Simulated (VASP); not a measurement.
# CO2 (I-42d) in VASP: phonons with PBE+D3(BJ)

Aim: the phonons of CO2 with PBE+D3(BJ).

Program: VASP 6.6.1. These are calculated values, not measurements. Logs are shortened: lines on timing, memory, paths and dates and some standing lists are left out, and cuts for length are marked.

## Step 1: The cell of the first run

Symmetry: I-42d, No. 122, tetragonal system. The conventional cell has a = 3.777 Å, b = 3.777 Å, c = 5.928 Å, α = 90.00°, β = 90.00°, γ = 90.00°. Within 1.8 Å of C (site symmetry -4) lie 4 O at 1.38 Å. Within 1.8 Å of O (site symmetry 2) lie 2 C at 1.38 Å.

## Step 2: Phonons, PBE+D3(BJ)

INCAR reads:

```
SYSTEM = CO2
PREC = Accurate
ENCUT = 520
EDIFF = 1E-8
ISMEAR = 0
SIGMA = 0.01
LREAL = .False.
LASPH = .True.
NELM = 80
ALGO = Normal
ISIF = 2
LWAVE = .False.
LCHARG = .False.
GGA = PE
IVDW = 12
IBRION = 6
NFREE = 2
POTIM = 0.015
NSW = 1
```

KPOINTS reads:

```
regular mesh
0
Gamma
  8 8 8
  0 0 0
```

POSCAR reads:

```
CO2
1.0
   -1.8885809754      1.8885809754      2.9639521617
    1.8885809754     -1.8885809754      2.9639521617
    1.8885809754      1.8885809754     -2.9639521617
C O
2 4
Direct
    0.0000000000      0.0000000000      0.0000000000
    0.7500000000      0.2500000000      0.5000000000
    0.3750000000      0.3072837837      0.4322837837
    0.6927162163      0.1250000000      1.0677162163
    0.8750000000      0.9427162163      0.5677162163
    0.0572837837      0.6250000000     -0.0677162163
```

Potentials or basis: VASP PAW PBE potentials, release 64 (C, O).

On the command line:

```console
cat potpaw_PBE.64/C/POTCAR potpaw_PBE.64/O/POTCAR > POTCAR
mpirun -np 1 vasp_std > vasp.out
```

OUTCAR:

```text
SYSTEM = CO2
   PREC = Accurate
   ENCUT = 520
   EDIFF = 1E-8
   ISMEAR = 0
   LREAL = .False.
   LASPH = .True.
   NELM = 80
   ISIF = 2
   GGA = PE
   IVDW = 12
   IBRION = 6
   NFREE = 2
   POTIM = 0.015
   NSW = 1
 IVDW          = 12

 ion  position               nearest neighbor table
   1  0.000  0.000  0.000-   3 1.38   4 1.38   5 1.38   6 1.38
   2  0.750  0.250  0.500-   3 1.38   4 1.38   5 1.38   6 1.38
   3  0.375  0.307  0.432-   1 1.38   2 1.38
   4  0.693  0.125  0.068-   1 1.38   2 1.38
   5  0.875  0.943  0.568-   1 1.38   2 1.38
   6  0.057  0.625  0.932-   1 1.38   2 1.38

  LATTYP: Found a body centered tetragonal cell.
 ALAT       =     3.7771619508
 C/A-ratio  =     1.5694069782

  Lattice vectors:

 A1 = (  -1.8885809754,   1.8885809754,   2.9639521617)
 A2 = (   1.8885809754,  -1.8885809754,   2.9639521617)
 A3 = (   1.8885809754,   1.8885809754,  -2.9639521617)

Analysis of symmetry for initial positions (statically):
=====================================================================
 Subroutine PRICEL returns:
 Original cell was already a primitive cell.

 Routine SETGRP: Setting up the symmetry group for a
 body centered tetragonal supercell.

 Subroutine GETGRP returns: Found  8 space group operations
 (whereof  4 operations were pure point group operations)
 out of a pool of 16 trial point group operations.

The static configuration has the point symmetry S_4 .
 The point group associated with its full space group is D_2d.

Analysis of symmetry for dynamics (positions and initial velocities):
=====================================================================
 Subroutine PRICEL returns:
 Original cell was already a primitive cell.

 Routine SETGRP: Setting up the symmetry group for a
 body centered tetragonal supercell.

 Subroutine GETGRP returns: Found  8 space group operations
 (whereof  4 operations were pure point group operations)
 out of a pool of 16 trial point group operations.

The dynamic configuration has the point symmetry S_4 .
 The point group associated with its full space group is D_2d.

 Subroutine INISYM returns: Found  8 space group operations
 (whereof  4 operations are pure point group operations),
 and found     1 'primitive' translations

----------------------------------------------------------------------------------------

                                     Primitive cell

  volume of cell :      42.2866

  direct lattice vectors                    reciprocal lattice vectors
    -1.888580975  1.888580975  2.963952162     0.000000000  0.264749040  0.168693681
     1.888580975 -1.888580975  2.963952162     0.264749040  0.000000000  0.168693681
     1.888580975  1.888580975 -2.963952162     0.264749040  0.264749040  0.000000000

  length of vectors
     3.989798067  3.989798067  3.989798067     0.313926125  0.313926125  0.374411683

  position of ions in fractional coordinates (direct lattice)
     0.000000000  0.000000000  0.000000000
     0.750000000  0.250000000  0.500000000
     0.375000000  0.307283784  0.432283784
     0.692716216  0.125000000  0.067716216
     0.875000000  0.942716216  0.567716216
     0.057283784  0.625000000  0.932283784

  ion indices of the primitive-cell ions
   primitive index   ion index
                 1           1
                 2           2
                 3           3
                 4           4
                 5           5
                 6           6

----------------------------------------------------------------------------------------

 KPOINTS: regular mesh

[... 62 lines left out ...]
   LNONCOLLINEAR =      F non collinear calculations
   LSORBIT =      F    spin-orbit coupling
   LASPH  =      T    aspherical Exc in radial PAW
   ENCUT  =  520.0 eV  38.22 Ry    6.18 a.u.   7.42  7.42  7.42*2*pi/ulx,y,z
   NELM   =     80;   NELMIN=  2; NELMDL= -5     # of ELM steps
   EDIFF  = 0.1E-07   stopping-criterion for ELM
   LREAL  =      F    real-space projection
   EDIFFG = 0.1E-06   stopping-criterion for IOM
   NSW    =    109    number of steps for IOM
   IBRION =      6    ionic relax: 0-MD 1-quasi-New 2-CG
   NFREE  =      2    steps in history (QN), initial steepest desc. (CG)
   ISIF   =      2    stress and relaxation
   ISYM   =      2    0-nonsym 1-usesym 2-fastsym
   POTIM  = 0.0150    time-step for ionic-motion
   TEBEG  =    0.0;   TEEND  =   0.0 temperature during run
   PSTRESS=    0.0 pullay stress
   NELECT =      32.0000    total number of electrons
   NUPDOWN=      -1.0000    fix difference up-down
   EMIN   =  10.00;   EMAX   =-10.00  energy-range for DOS
   EFERMI =   0.00;   METHOD = LEGACY
   ISMEAR =     0;   SIGMA  =   0.01  broadening in eV -4-tet -1-fermi 0-gaus
   EFERMI_NEDOS =   21; number of points for ismear=-14 and -15
   IALGO  =     38    algorithm
   IMIX   =      4    mixing-type and parameters
     AMIX     =   0.40;   BMIX     =  1.00
     AMIX_MAG =   1.60;   BMIX_MAG =  1.00
  volume/ion in A,a.u.               =       7.05        47.56
  Fermi-wavevector in a.u.,A,eV,Ry     =   1.491846  2.819180 30.281191  2.225605
  Thomas-Fermi vector in A             =   2.604449
   LORBIT       =      0    0 simple, 1 ext, 2 COOP (PROOUT), +10 PAW based schemes
   GGA     = PE    functional components
   LHFCALC =     F    Hartree Fock is set to
   AEXX    =    0.0000 exact exchange contribution
   IVDW    =    12    specifies the selected vdW correction
   LEPSILON=     F    determine dielectric tensor
   LRPA    =     F    only Hartree local field effects (RPA)
 finite differences with symmetry
 non-spin polarized calculation
 Gauss-broadening in eV      SIGMA  =   0.01
  energy-cutoff  :      520.00
  volume of cell :       42.29
 maximum number of plane-waves:      1150
 NGX is ok and might be reduce to    30

--------------------------------------- Ionic step        1  -------------------------------------------

 number of electron      32.0000013 magnetization

 Free energy of the ion-electron system (eV)
  ---------------------------------------------------
  ext. energy  EPLUGINS =         0.00000000
  ---------------------------------------------------
  free energy    TOTEN  =       -43.14949822 eV

  energy without entropy =      -43.14949822  energy(sigma->0) =      -43.14949822

------------------------ aborting loop because EDIFF is reached ----------------------------------------

 Edisp (eV)   -0.67460

 E8    (eV) :    -0.1731
[... 117 lines left out ...]
  FREE ENERGIE OF THE ION-ELECTRON SYSTEM (eV)
  ---------------------------------------------------
  free  energy   TOTEN  =       -43.8197638338 eV

  energy  without entropy=      -43.8197638338  energy(sigma->0) =      -43.81976383

[... ionic steps 4 to 8 ...]

--------------------------------------- Ionic step        9  -------------------------------------------

 number of electron      32.0000010 magnetization

------------------------ aborting loop because EDIFF is reached ----------------------------------------
[... 83 lines left out ...]
--------------------------------------- Ionic step       11  -------------------------------------------

 number of electron      32.0000012 magnetization

 Free energy of the ion-electron system (eV)
  ---------------------------------------------------
  ext. energy  EPLUGINS =         0.00000000
  ---------------------------------------------------
  free energy    TOTEN  =       -43.14655090 eV

  energy without entropy =      -43.14655090  energy(sigma->0) =      -43.14655090

 E-fermi :   3.4840     XC(G=0): -11.7266

 val. band max:        3.3329546674   @ k =   0.0000  -0.5000   0.0000
 cond. band min:      11.0370191549   @ k =   0.0000   0.0000   0.0000
 fundamental gap:      7.7040644875
 Fermi energy:         3.4840112498

 k-point     1 :       0.0000    0.0000    0.0000
  band No.  band energies     occupation
      1     -21.3603      2.00000
      2     -15.8595      2.00000
      3     -15.8509      2.00000
      4     -15.1770      2.00000
      5     -11.2511      2.00000
      6      -6.6012      2.00000
[... 541 lines left out ...]
     19      13.4327      0.00000
     20      13.7868      0.00000

 [... further k-points ...]

------------------------ aborting loop because EDIFF is reached ----------------------------------------

 Edisp (eV)   -0.67460

 E8    (eV) :    -0.1731
[... 29 lines left out ...]
  FREE ENERGIE OF THE ION-ELECTRON SYSTEM (eV)
  ---------------------------------------------------
  free  energy   TOTEN  =       -43.8211502833 eV

  energy  without entropy=      -43.8211502833  energy(sigma->0) =      -43.82115028

 INTERNAL STRAIN TENSORS FROM DISPLACED ATOMS
 ============================================

 INTERNAL STRAIN TENSOR FOR ION    1 for displacements in x,y,z  (eV/Angst):
          X           Y           Z          XY          YZ          ZX
  --------------------------------------------------------------------------------
  x     0.00000     0.00000     0.00000     0.00000     7.53619   -14.68053
  y     0.00000     0.00000     0.00000     0.00000    14.68054     7.53619
  z   -15.23497    15.23497     0.00000    10.51214     0.00000     0.00000

 INTERNAL STRAIN TENSOR FOR ION    6 for displacements in x,y,z  (eV/Angst):
          X           Y           Z          XY          YZ          ZX
  --------------------------------------------------------------------------------
  x     0.00000     0.00000     0.00000   -18.68929    -5.14877     0.00000
  y    -9.93009   -27.33381    -9.12655     0.00000     0.00000    -2.39251
  z     0.00000    -0.00000     0.00000    -5.25997   -15.21249     0.00000

 Eigenvectors and eigenvalues of the dynamical matrix
 ----------------------------------------------------

   1 f  =   34.130552 THz   214.448580 2PiTHz 1138.472654 cm-1   141.152556 meV
             X         Y         Z           dx          dy          dz
      0.000000  0.000000  0.000000    -0.000000    0.000000   -0.702673
      0.000000  1.888581  1.481976     0.000000    0.000000    0.702673
      0.688515  0.944290  0.740988     0.055903   -0.000000    0.000000
     -0.944290  1.200066  2.222964     0.000000    0.055903   -0.000000
      1.200066  0.944290  3.704940    -0.055903   -0.000000    0.000000
      2.832871  0.688515 -0.740988    -0.000000   -0.055903   -0.000000
[... 145 lines left out ...]
  18 f/i=    0.004771 THz     0.029975 2PiTHz    0.159131 cm-1     0.019730 meV
             X         Y         Z           dx          dy          dz
      0.000000  0.000000  0.000000     0.000000    0.000000    0.369472
      0.000000  1.888581  1.481976     0.000000    0.000000    0.369472
      0.688515  0.944290  0.740988     0.000000   -0.000055    0.426316
     -0.944290  1.200066  2.222964     0.000055    0.000000    0.426316
      1.200066  0.944290  3.704940     0.000000    0.000055    0.426316
      2.832871  0.688515 -0.740988    -0.000055    0.000000    0.426316

 ELASTIC MODULI CONTR FROM IONIC RELAXATION (kBar)
 Direction    XX          YY          ZZ          XY          YZ          ZX
 --------------------------------------------------------------------------------
 XX       -2497.7369  -1215.7305   -909.4898     -0.0000     -0.0000     -0.0000
 YY       -1215.7305  -2497.7369   -909.4898     -0.0000      0.0000     -0.0000
 ZZ        -909.4898   -909.4898   -445.4983     -0.0000     -0.0000     -0.0000
 XY          -0.0000     -0.0000     -0.0000  -1324.8967      0.0000      0.0000
 YZ          -0.0000      0.0000     -0.0000      0.0000  -1351.6244     -0.0000
 ZX          -0.0000     -0.0000     -0.0000      0.0000     -0.0000  -1351.6238
 --------------------------------------------------------------------------------
```

It took 23 min on 1 thread of Intel Xeon (Emerald Rapids), shared host; peak memory 0.44 GiB.

Results:

```yaml
Highest_phonon_frequency_at_Γ_LO-TO_splitting_left_out: 1138 cm⁻¹
Dispersion_energy_per_atom: -0.112 eV
```

Phonon frequencies in cm⁻¹ (negative: imaginary):
```
              q point                                                            frequencies
(0.000, 0.000, 0.000)  0 0 0 383 383 568 694 709 823 861 861 961 961 969 1103 1106 1106 1138
```

Caveat: the cell stands under pressure or tension, which shifts response properties.
